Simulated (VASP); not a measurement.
Input of a VASP 6.6.1 run:

Contents of INCAR:

```
PREC = Accurate
ENCUT = 600
EDIFF = 1E-7
ISMEAR = 0
SIGMA = 0.01
LREAL = F
LASPH = T
NELM = 120
ALGO = Normal
ISIF = 3
LWAVE = F
LCHARG = F
GGA = PE
IBRION = 2
NSW = 100
EDIFFG = -0.03
PSTRESS = 300.0
GGA_COMPAT = F
NELMIN = 4
```

KPOINTS

```
Automatic mesh
0
Gamma
  5 5 5
```

The input POSCAR:

```
BaTiO3
1.0
    3.9998000000      0.0000000000      0.0000000000
    0.0000000000      3.9998000000      0.0000000000
    0.0000000000      0.0000000000      4.0180000000
Ba Ti O
1 1 3
Direct
    0.0000000000      0.0000000000      0.0000000000
    0.5000000000      0.5000000000      0.4900000000
    0.5000000000      0.5000000000      0.0190000000
    0.5000000000      0.0000000000      0.5170000000
    0.0000000000      0.5000000000      0.5170000000
```

Potentials or basis: VASP PAW PBE potentials, release 64 (Ba_sv, Ti_sv, O).

Launch:

```sh
$ cat potpaw_PBE.64/Ba_sv/POTCAR potpaw_PBE.64/Ti_sv/POTCAR potpaw_PBE.64/O/POTCAR > POTCAR
$ mpirun -np 1 vasp_std > vasp.out
```

Q: Estimate the relaxed cell.

A: a = 3.853 Å, b = 3.853 Å, c = 3.852 Å, α = 90.00°, β = 90.00°, γ = 90.00°.

Q: Predict the relaxed volume.

A: 11.44 Å³/atom.

The path:
| step | energy change (eV) | largest force (eV/Å) | pressure (GPa) | volume (Å³) |
| --- | --- | --- | --- | --- |
| 1 | 0.0000 | 0.2832 | 4.04 | 64.28 |
| 2 | 5.1401 | 3.1805 | 118.03 | 46.79 |
| 3 | 0.5989 | 0.5277 | 27.88 | 57.83 |
| 4 | 0.6577 | 0.5802 | 29.45 | 57.50 |
| 5 | 0.6820 | 0.6014 | 30.13 | 57.37 |
| 6 | 0.7044 | 0.1661 | 30.40 | 57.17 |
| 7 | 0.7115 | 0.1628 | 30.51 | 57.13 |
| 8 | 0.6649 | 0.1132 | 29.29 | 57.35 |
| 9 | 0.6421 | 0.0973 | 28.66 | 57.46 |
| 10 | 0.7065 | 0.1029 | 30.38 | 57.11 |
| 11 | 0.6987 | 0.1021 | 30.19 | 57.15 |
| 12 | 0.6987 | 0.0792 | 30.23 | 57.14 |
| 13 | 0.7000 | 0.0460 | 30.26 | 57.13 |
| 14 | 0.6768 | 0.0268 | 29.61 | 57.26 |
| 15 | 0.6815 | 0.0296 | 29.75 | 57.23 |
| 16 | 0.6897 | 0.0117 | 29.99 | 57.19 |

Caveat: the cell is relaxed towards a set pressure, so the run minimises the enthalpy, not the energy.

The PBE cell relaxation behind this (5 atoms in its input) took 5.1 min of wall time on one MPI rank of Intel Xeon (Emerald Rapids). The host was shared with other jobs.
